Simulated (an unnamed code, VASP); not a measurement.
**Zn in VASP and in the unnamed code**

```
Zn
1.0
    -1.50636    1.50636    1.50636
     1.50636   -1.50636    1.50636
     1.50636    1.50636   -1.50636
Zn
1
Direct
  0.00000 0.00000 0.00000
```

Alike in both runs: functional LDA; k mesh 14 × 14 × 14; occupations fermi-dirac, width 0.1 eV; no spin polarisation.

The unnamed code relaxed the structure, and its values are those at the end. VASP's run is a single point on that final structure, the one shown.

```csv
,VASP,unnamed code
version,VASP 6.6.1,unnamed code
potentials or method,"VASP PAW LDA potentials, release 64 (Zn), cutoff 520 eV","plane waves (420 eV) with PAW, scalar-relativistic"
valence electrons in the cell,12,12
```

The unnamed code gave:

- pressure (GPa): 0.0

Task: Estimate VASP's values.

Result: Pressure (GPa): 0.6.

LDA's correlation is that of Perdew and Zunger in VASP and of Perdew and Wang (1992) in the unnamed code.
